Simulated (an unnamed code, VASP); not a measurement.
One calculation of HfO2, two programs

```
Hf O
1.0
     5.29380    0.00000    0.00000
     0.00000    5.06923    0.00000
     0.00000    0.00000    5.10096
Hf O
4 8
Direct
  0.03262 0.26629 0.23999
  0.46738 0.26629 0.73999
  0.53262 0.73371 0.23999
  0.96738 0.73371 0.73999
  0.36539 0.06760 0.38315
  0.13461 0.06760 0.88315
  0.72918 0.46281 0.48986
  0.77082 0.46281 0.98986
  0.27082 0.53719 0.98986
  0.22918 0.53719 0.48986
  0.86539 0.93240 0.38315
  0.63461 0.93240 0.88315
```

Alike in both runs: functional PBE; k mesh 4 × 6 × 6; occupations gaussian, width 0.02 eV; no spin polarisation.

The unnamed code relaxed the structure, and its values are those at the end. VASP's run is a single point on that final structure, the one shown.

|  | VASP | unnamed code |
| --- | --- | --- |
| version | VASP 6.6.1 | unnamed code |
| potentials or method | VASP PAW PBE potentials, release 64 (Hf_pv, O) | scalar-relativistic, plane waves, PAW |
| plane-wave cutoff (eV) | 520 | 420 |
| valence electrons in the cell | 88 | 152 |

```csv
,VASP,unnamed code,unnamed code less VASP
gap on the k mesh at the Fermi level (eV),4.32,4.37,+0.048
least direct gap on the mesh (eV),4.57,4.62,+0.041
pressure (GPa),-3.1,0.0,+3.13
rms of the force components (eV/Å),0.026,0.001,-0.0249
```

VASP's potentials hold 88 valence electrons a cell and the unnamed code's 152, so a difference there can come from the potentials and not from the codes.

Spin-orbit coupling is off throughout.

Cost of the runs:

- unnamed code: 126 s of wall time on 2 threads of an Intel Xeon Platinum 8488C (Sapphire Rapids), started by `dft run input.yaml --threads 2 --pin off --max-ram 5120MiB --backend cpu --events-out ev --progress --plain --runs-dir out`.

Each run was timed once on a shared host, so it is rough. The unnamed code's time covers its whole relaxation, of 7 steps. The unnamed code was a development build.
